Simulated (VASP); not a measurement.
Br, 1 atom in the cell. It takes space group I4/mmm (No. 139, tetragonal). Conventional cell: a = 2.748 Å, b = 2.748 Å, c = 7.106 Å, α = 90.00°, β = 90.00°, γ = 90.00°. Br (site symmetry 4/mmm) has 4 Br at 2.75 Å within 3.6 Å. 

```yaml
Program: VASP 6.6.1
Task: single point
Functional: PBE
Dispersion: D3(BJ)
Potentials_or_basis: VASP PAW PBE potentials, release 64 (Br)
Cutoff: 520 eV
k_mesh: 22 × 22 × 22
Occupations: gaussian, width 0.15 eV
Spin: no spin polarisation
Dipole_correction: no
Further_INCAR_settings: ALGO = Normal; EDIFF = 1e-06; NBANDS = 10
```

Potentials or basis: VASP PAW PBE potentials, release 64 (Br).

The run is started by

```bash
$ cat potpaw_PBE.64/Br/POTCAR > POTCAR
$ mpirun -np 1 vasp_std > vasp.out
```

Hardware: 1 thread of Intel(R) Xeon(R) Platinum 8488C (Sapphire Rapids), on a shared host.

**Question.** How long does it take, and how much memory?

**Answer.** Wall time 3.6 min on 1 thread of Intel(R) Xeon(R) Platinum 8488C (Sapphire Rapids) (shared host), peak memory 0.34 GiB. Counts: scf iterations 11, k points 834.
